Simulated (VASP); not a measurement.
# YbVCo4 (F-43m) in VASP: single point with r2SCAN

Aim: the single point of YbVCo4 with r2SCAN.

Program: VASP 6.6.1. These are calculated values, not measurements. Logs are shortened: lines on timing, memory, paths and dates and some standing lists are left out, and cuts for length are marked.

### 1 The cell of the first run

Symmetry: F-43m, No. 216, cubic system. The conventional cell has a = 6.580 Å, b = 6.580 Å, c = 6.580 Å, α = 90.00°, β = 90.00°, γ = 90.00°. Co (site symmetry 3m) has 6 Co at 2.31 to 2.34 Å and 3 V at 2.73 Å and 3 Yb at 2.73 Å within 3.1 Å. Within 3.6 Å of V (site symmetry -43m) lie 12 Co at 2.73 Å and 4 Yb at 2.85 Å. Within 3.6 Å of Yb (site symmetry -43m) lie 12 Co at 2.73 Å and 4 V at 2.85 Å.

### 2 Single point, r2SCAN

The input, POSCAR:

```
YbVCo4
1.0
    0.0000000000      3.2900503400      3.2900503400
    3.2900503400      0.0000000000      3.2900503400
    3.2900503400      3.2900503400      0.0000000000
Co V Yb
4 1 1
Direct
    0.3741300000      0.3741300000      0.3741300000
    0.8776100000      0.3741300000      0.3741300000
    0.3741300000      0.3741300000      0.8776100000
    0.3741300000      0.8776100000      0.3741300000
    0.0000000000      0.0000000000      0.0000000000
    0.7500000000      0.7500000000      0.7500000000
```

The input, INCAR.step1:

```
  ALGO = Normal
  EDIFF = 1E-4
  ENCUT = 520
  GGA = PE
  ISMEAR = -1
  LASPH = T
  LCHARG = F
  LREAL = F
  LWAVE = T
  NBANDS = 46
  NELM = 100
  PREC = Accurate
  SIGMA = 0.1
```

The input, INCAR.step2:

```
  ALGO = Normal
  EDIFF = 1E-6
  ENCUT = 520
  ISIF = 2
  ISMEAR = -1
  ISTART = 1
  LASPH = T
  LCHARG = T
  LELF = T
  LMIXTAU = T
  LREAL = F
  LVHAR = T
  LWAVE = F
  METAGGA = R2SCAN
  NBANDS = 46
  NELM = 100
  PREC = Accurate
  SIGMA = 0.1
```

The input, KPOINTS:

```
k-points
0
Gamma
  6 6 6
```

Potentials or basis: VASP PAW PBE potentials, release 64 (Co, V_sv, Yb).

Started as:

```console
cat potpaw_PBE.64/Co/POTCAR potpaw_PBE.64/V_sv/POTCAR potpaw_PBE.64/Yb/POTCAR > POTCAR
cp INCAR.step1 INCAR
mpirun -np 1 vasp_std > vasp.out
cp INCAR.step2 INCAR
mpirun -np 1 vasp_std > vasp.out
```

OUTCAR:

```text
EDIFF = 1E-6
   ENCUT = 520
   ISIF = 2
   ISMEAR = -1
   ISTART = 1
   LASPH = T
   LREAL = F
   METAGGA = R2SCAN
   NELM = 100
   PREC = Accurate

 ion  position               nearest neighbor table
   1  0.374  0.374  0.374-   2 2.31   3 2.31   4 2.31   2 2.34   4 2.34   3 2.34   5 2.73   5 2.73
                             5 2.73   6 2.73   6 2.73   6 2.73
   2  0.878  0.374  0.374-   1 2.31   3 2.31   4 2.31   4 2.34   3 2.34   1 2.34   5 2.73   5 2.73
                             5 2.73   6 2.73   6 2.73   6 2.73
   3  0.374  0.374  0.878-   1 2.31   2 2.31   4 2.31   4 2.34   2 2.34   1 2.34   5 2.73   5 2.73
                             5 2.73   6 2.73   6 2.73   6 2.73
   4  0.374  0.878  0.374-   1 2.31   2 2.31   3 2.31   2 2.34   3 2.34   1 2.34   5 2.73   5 2.73
                             5 2.73   6 2.73   6 2.73   6 2.73
   5  0.000  0.000  0.000-   2 2.73   3 2.73   4 2.73   1 2.73   2 2.73   4 2.73   1 2.73   2 2.73
                             3 2.73   1 2.73   3 2.73   4 2.73   6 2.85   6 2.85   6 2.85   6 2.85
   6  0.750  0.750  0.750-   1 2.73   3 2.73   4 2.73   1 2.73   2 2.73   3 2.73   1 2.73   2 2.73
                             4 2.73   2 2.73   3 2.73   4 2.73   5 2.85   5 2.85   5 2.85   5 2.85

  LATTYP: Found a face centered cubic cell.
 ALAT       =     6.5801006800

  Lattice vectors:

 A1 = (   0.0000000000,   3.2900503400,   3.2900503400)
 A2 = (   3.2900503400,   0.0000000000,   3.2900503400)
 A3 = (   3.2900503400,   3.2900503400,   0.0000000000)

Analysis of symmetry for initial positions (statically):
=====================================================================
 Subroutine PRICEL returns:
 Original cell was already a primitive cell.

 Routine SETGRP: Setting up the symmetry group for a
 face centered cubic supercell.

 Subroutine GETGRP returns: Found 24 space group operations
 (whereof 24 operations were pure point group operations)
 out of a pool of 48 trial point group operations.

The static configuration has the point symmetry T_d .

Analysis of symmetry for dynamics (positions and initial velocities):
=====================================================================
 Subroutine PRICEL returns:
 Original cell was already a primitive cell.

 Routine SETGRP: Setting up the symmetry group for a
 face centered cubic supercell.

 Subroutine GETGRP returns: Found 24 space group operations
 (whereof 24 operations were pure point group operations)
 out of a pool of 48 trial point group operations.

The dynamic configuration has the point symmetry T_d .

 Subroutine INISYM returns: Found 24 space group operations
[... 99 lines left out ...]
   NSW    =      0    number of steps for IOM
   IBRION =     -1    ionic relax: 0-MD 1-quasi-New 2-CG
   NFREE  =      0    steps in history (QN), initial steepest desc. (CG)
   ISIF   =      2    stress and relaxation
   ISYM   =      2    0-nonsym 1-usesym 2-fastsym
   POTIM  = 0.5000    time-step for ionic-motion
   TEBEG  =    0.0;   TEEND  =   0.0 temperature during run
   PSTRESS=    0.0 pullay stress
   NELECT =      73.0000    total number of electrons
   NUPDOWN=      -1.0000    fix difference up-down
   EMIN   =  10.00;   EMAX   =-10.00  energy-range for DOS
   EFERMI =   0.00;   METHOD = LEGACY
   ISMEAR =    -1;   SIGMA  =   0.10  broadening in eV -4-tet -1-fermi 0-gaus
   EFERMI_NEDOS =   21; number of points for ismear=-14 and -15
   IALGO  =     38    algorithm
   IMIX   =      4    mixing-type and parameters
     AMIX     =   0.40;   BMIX     =  1.00
     AMIX_MAG =   1.60;   BMIX_MAG =  1.00
  volume/ion in A,a.u.               =      11.87        80.11
  Fermi-wavevector in a.u.,A,eV,Ry     =   1.650580  3.119144 37.067907  2.724414
  Thomas-Fermi vector in A             =   2.739506
   LORBIT       =      0    0 simple, 1 ext, 2 COOP (PROOUT), +10 PAW based schemes
   METAGGA = R2SCAN    functional components
   LHFCALC =     F    Hartree Fock is set to
   AEXX    =    0.0000 exact exchange contribution
   IVDW    =     0    specifies the selected vdW correction
   LEPSILON=     F    determine dielectric tensor
   LRPA    =     F    only Hartree local field effects (RPA)
 non-spin polarized calculation
  energy-cutoff  :      520.00
  volume of cell :       71.23
 maximum number of plane-waves:      1936
 NGX is ok and might be reduce to    36

 number of electron      72.9999966 magnetization

 Free energy of the ion-electron system (eV)
  ---------------------------------------------------
  ext. energy  EPLUGINS =         0.00000000
  ---------------------------------------------------
  free energy    TOTEN  =      -101.12060528 eV

  energy without entropy =     -100.83730224  energy(sigma->0) =     -100.97895376

 E-fermi :   9.1937     XC(G=0): -14.6966

 val. band max:        9.1817650540   @ k =   0.5000   0.3333   0.1667
 cond. band min:       9.2299297991   @ k =   0.1667   0.0000   0.0000
 fundamental gap:      0.0481647451
 Fermi energy:         9.1937117394

 k-point     1 :       0.0000    0.0000    0.0000
  band No.  band energies     occupation
      1     -58.1056      2.00000
      2     -43.4027      2.00000
      3     -30.8134      2.00000
      4     -30.8134      2.00000
      5     -30.8133      2.00000
      6     -15.1314      2.00000
[... 773 lines left out ...]
     45      12.5433      0.00000
     46      14.0770      0.00000

------------------------ aborting loop because EDIFF is reached ----------------------------------------

  FORCE on cell =-STRESS in cart. coord.  units (eV):
  Direction    XX          YY          ZZ          XY          YZ          ZX
  --------------------------------------------------------------------------------------
  -------------------------------------------------------------------------------------
  Total        5.6427533      5.6427533      5.6427533      0.0000000      0.0000000      0.0000000
  in kB      126.9299254    126.9299254    126.9299254      0.0000000      0.0000000      0.0000000
  external PRESSURE =     126.9299254 kB  Pullay stress =       0.0000000 kB

 VOLUME and BASIS-vectors are now :
 -----------------------------------------------------------------------------
  energy-cutoff  :      520.00
  volume of cell :       71.23
      direct lattice vectors                 reciprocal lattice vectors
     0.000000000  3.290050340  3.290050340    -0.151973359  0.151973359  0.151973359
     3.290050340  0.000000000  3.290050340     0.151973359 -0.151973359  0.151973359
     3.290050340  3.290050340  0.000000000     0.151973359  0.151973359 -0.151973359

 POSITION                                       TOTAL-FORCE (eV/Angst)
 -----------------------------------------------------------------------------------
      2.46181      2.46181      2.46181         0.102377      0.102377      0.102377
      2.46181      4.11829      4.11829         0.102377     -0.102377     -0.102377
      4.11829      4.11829      2.46181        -0.102377     -0.102377      0.102377
      4.11829      2.46181      4.11829        -0.102377      0.102377     -0.102377
      0.00000      0.00000      0.00000        -0.000000     -0.000000     -0.000000
      4.93508      4.93508      4.93508        -0.000000     -0.000000     -0.000000
 -----------------------------------------------------------------------------------
    total drift:                               -0.000001     -0.000001     -0.000001

  FREE ENERGIE OF THE ION-ELECTRON SYSTEM (eV)
  ---------------------------------------------------
  free  energy   TOTEN  =      -101.1206052761 eV

  energy  without entropy=     -100.8373022410  energy(sigma->0) =     -100.97895376
```

It took 14 min on 1 thread of Intel Xeon Platinum 8175M at 2.50GHz (Skylake/Cascade Lake), shared host; peak memory 0.26 GiB.

Results:

```
Free energy            : -101.1206 eV
Pressure               : 12.7 GPa
Largest force          : 0.177 eV/Å
Band gap on the k mesh : zero (an odd number of electrons rules out a gap without spin polarisation)
```

Forces in eV/Å, atoms in the order of the input:
```
Co   0.102  0.102  0.102
Co   0.102 -0.102 -0.102
Co  -0.102 -0.102  0.102
Co  -0.102  0.102 -0.102
V    0.000  0.000  0.000
Yb   0.000  0.000  0.000
```

Levels at points of the mesh, in eV from the Fermi level:
```tsv
k point	band 34	band 35	band 36	band 37	band 38	band 39
(0.00, 0.00, 0.00)	-0.42	-0.42	-0.35	-0.35	-0.35	0.97
(0.50, 0.00, 0.00)	-0.33	-0.29	-0.29	0.22	0.22	0.62
(0.50, 0.50, 0.00)	-0.48	-0.48	-0.41	-0.41	-0.04	0.57
```

Caveat: the cell stands under pressure; the PAW data sets were made with another functional, which shifts forces and pressure a little; spin-orbit coupling is left out, which moves the levels of the heavy elements; the run has no spin polarisation. Spin polarisation is off, so any magnetic state and its effect on volume and gap are missing.

The gap in the log of VASP goes by the Fermi energy; the results here count the filled bands.